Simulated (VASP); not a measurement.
Write the native input for VASP 6.6.1 that does the following.

```
Task                   : relaxation of cell and atoms
Functional             : PBE
Potentials or basis    : VASP PAW PBE potentials, release 64 (Cd, Ni, Se)
Cutoff                 : 600 eV
k mesh                 : 8 × 8 × 8
Occupations            : gaussian, width 0.1 eV
Spin                   : no spin polarisation
Dipole correction      : no
Further INCAR settings : ALGO = Normal; EDIFF = 1e-07; IBRION = 2; EDIFFG = -0.01; NSW = 100; ISIF = 3
```

The structure of CdNiSe3 lies in POSCAR:

```
CdNiSe3
1.0
    4.8584249000      0.0000000000      0.0000000000
    0.0000000000      4.8584249000      0.0000000000
    0.0000000000      0.0000000000      4.8584249000
Cd Ni Se
1 1 3
Direct
    0.5000000000      0.5000000000      0.5000000000
    0.0000000000      0.0000000000      0.0000000000
    0.5000000000      0.0000000000      0.0000000000
    0.0000000000      0.5000000000      0.0000000000
    0.0000000000      0.0000000000      0.5000000000
```

One way to write it, as run:

INCAR

```
SYSTEM = CdNiSe3
ALGO = Normal
EDIFF = 1E-7
EDIFFG = -0.01
ENCUT = 600
GGA = PE
IBRION = 2
ISIF = 3
ISMEAR = 0
LASPH = .True.
LCHARG = .False.
LREAL = .False.
LWAVE = .False.
NELM = 100
NSW = 100
PREC = Accurate
SIGMA = 0.1
```

KPOINTS

```
k-points
0
Gamma
  8 8 8
  0 0 0
```

Potentials or basis: VASP PAW PBE potentials, release 64 (Cd, Ni, Se).

The run is started by

```bash
$ cat potpaw_PBE.64/Cd/POTCAR potpaw_PBE.64/Ni/POTCAR potpaw_PBE.64/Se/POTCAR > POTCAR
$ mpirun -np 1 vasp_std > vasp.out
```

It gave:

```yaml
Relaxed_volume: 21.70 Å³/atom
Relaxed_cell: a = 4.769 Å, b = 4.769 Å, c = 4.769 Å, α = 90.00°, β = 90.00°, γ = 90.00°
Space_group_after_relaxing_to_0.05_Å: Pm-3m (No. 221)
Energy_gained_by_relaxing: 12.9 meV/atom
Ionic_steps: 3
Pressure_after_relaxing: 0.0 GPa
Band_gap_on_the_k_mesh: zero (band 20 reaches 4.48 eV, above the bottom of band 21 at 3.28 eV)
```

Caveat: the run has no spin polarisation.

Wall time 5 min on 1 thread of Intel(R) Xeon(R) Platinum 8259CL CPU @ 2.50GHz (Skylake/Cascade Lake), on a shared host, peak memory 0.34 GiB.
